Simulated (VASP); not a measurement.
Wanted: the native input for a VASP 6.6.1 run.

```yaml
Task: relaxation of cell and atoms
Functional: PBE
Potentials_or_basis: VASP PAW PBE potentials, release 64 (Si, Cl)
Cutoff: 500 eV
k_mesh: 4 × 4 × 4
Occupations: gaussian, width 0.2 eV
Spin: no spin polarisation
Dipole_correction: no
Further_INCAR_settings: ALGO = Normal; EDIFF = 1e-07; IBRION = 2; EDIFFG = -0.08; NSW = 36; ISIF = 3
```

The structure of Si4Cl lies in POSCAR:

```
Si4Cl
1.0
    4.4336613900      0.0000000000      0.0000000000
    0.0000000000      4.4336613900      0.0000000000
    0.0000000000      0.0000000000      4.4336613900
Si Cl
4 1
Direct
    0.5000000000      0.0000000000      0.0000000000
    0.0000000000      0.5000000000      0.0000000000
    0.0000000000      0.0000000000      0.5000000000
    0.5000000000      0.5000000000      0.5000000000
    0.0000000000      0.0000000000      0.0000000000
```

The cell was generated, and may not be a known phase.

The input as run:

INCAR

```
ALGO = Normal
EDIFF = 1E-7
EDIFFG = -0.08
ENCUT = 500
GGA = PE
GGA_COMPAT = False
IBRION = 2
ISIF = 3
ISMEAR = 0
LASPH = True
LCHARG = False
LREAL = False
LWAVE = False
NELM = 120
NELMIN = 4
NSW = 36
PREC = Accurate
SIGMA = 0.2
```

KPOINTS

```
k-points
0
Gamma
  4 4 4
```

Potentials or basis: VASP PAW PBE potentials, release 64 (Si, Cl).

The run is started by

```sh
$ cat potpaw_PBE.64/Si/POTCAR potpaw_PBE.64/Cl/POTCAR > POTCAR
$ mpirun -np 1 vasp_std > vasp.out
```

Results of the run:

* Relaxed volume: 20.90 Å³/atom
* Relaxed cell: a = 4.710 Å, b = 4.710 Å, c = 4.710 Å, α = 90.00°, β = 90.00°, γ = 90.00°
* Space group after relaxing (to 0.1 Å): Pm-3m (No. 221)
* Energy gained by relaxing: 99.5 meV/atom
* Ionic steps: 3
* Pressure after relaxing: 0.0 GPa
* Band gap on the k mesh: zero (an odd number of electrons rules out a gap without spin polarisation)

Caveat: the volume moved by over 15 % at a fixed basis, so the end points are rough; an odd number of electrons without spin polarisation forces a metal; a magnetic or distorted state may lie lower.

Wall time 25 s on 1 thread of Intel(R) Xeon(R) Processor (Emerald Rapids), on a shared host, peak memory 0.17 GiB.
